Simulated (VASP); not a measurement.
Cs2Rb3:

```
Cs Rb
1.0
     5.25331    0.00000    0.00000
     0.00000    5.25331    0.00000
     0.00000    0.00000    5.25331
Cs Rb
2 3
Direct
  0.00000 0.00000 0.00000
  0.50000 0.50000 0.50000
  0.00000 0.50000 0.50000
  0.50000 0.00000 0.50000
  0.50000 0.50000 0.00000
```

The cell was generated, and may not be a known phase.

```yaml
Program: VASP 6.6.1
Task: relaxation of cell and atoms
Functional: PBE
Potentials_or_basis: VASP PAW PBE potentials, release 64 (Cs_sv, Rb_sv)
Cutoff: 600 eV
k_mesh: 4 × 4 × 4
Occupations: gaussian, width 0.1 eV
Spin: no spin polarisation
```

At the start: pressure 32.7 GPa; volume 29.00 Å³/atom.

Task: Where does the relaxation end?

Result: Over 6 steps the energy falls by 2707.8 meV/atom and the volume is 122.63 Å³/atom (+322.9 %); space group Pm-3m (No. 221, to 0.1 Å) before and after.

The path:
```
step  energy change (eV)  largest force (eV/Å)  pressure (GPa)  volume (Å³)
   1              0.0000                0.0000           32.68       144.98
   2            -11.2801                0.0000            3.79       307.85
   3            -12.5586                0.0000            1.99       379.79
   4            -13.5060                0.0000            0.20       555.60
   5            -13.5336                0.0000            0.07       589.50
   6            -13.5388                0.0000            0.00       613.15
```

Final structure:
```
Cs Rb
1.0
     8.49551    0.00000    0.00000
     0.00000    8.49551    0.00000
     0.00000    0.00000    8.49551
Cs Rb
2 3
Direct
  0.00000 0.00000 0.00000
  0.50000 0.50000 0.50000
  0.00000 0.50000 0.50000
  0.50000 0.00000 0.50000
  0.50000 0.50000 0.00000
```

Caveat: the volume moved by over 15 % at a fixed basis, so the end points are rough.

Time and hardware: the PBE cell relaxation behind this (5 atoms in its input) took 2.7 min on one MPI rank of Intel Xeon Platinum 8559C (Emerald Rapids). Launch command: `mpirun -np 1 vasp_std > vasp.out`. The host was shared with other jobs.
